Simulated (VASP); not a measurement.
AlSi15C15N, 96 atoms in the cell. The typed cell holds 96 atoms: a = 9.235 Å, b = 10.663 Å, c = 10.087 Å, α = 90.00°, β = 90.00°, γ = 90.00°. 

```yaml
Program: VASP 6.6.1
Task: single point
Functional: PBEsol
Potentials_or_basis: VASP PAW PBE potentials, release 64 (Si, Al, C, N)
Cutoff: 520 eV
k_mesh: 1 × 1 × 1, shifted
Occupations: fermi-dirac, width 0.05 eV
Spin: no spin polarisation
Dipole_correction: no
Further_INCAR_settings: LREAL = Auto; ALGO = Normal; EDIFF = 1e-06; NBANDS = 246; ISYM = 0
```

Potentials or basis: VASP PAW PBE potentials, release 64 (Si, Al, C, N).

Run with:

```console
$ cat potpaw_PBE.64/Si/POTCAR potpaw_PBE.64/Al/POTCAR potpaw_PBE.64/C/POTCAR potpaw_PBE.64/N/POTCAR > POTCAR
$ mpirun -np 1 vasp_std > vasp.out
```

Hardware: 1 thread of Intel Xeon 8259CL, with other jobs on the host.

Question: Estimate the wall time of this run.

Answer: Wall time 62 min on 1 thread of Intel Xeon 8259CL, with other jobs on the host, peak memory 1.3 GiB. Counts: scf iterations 17, k points 4.
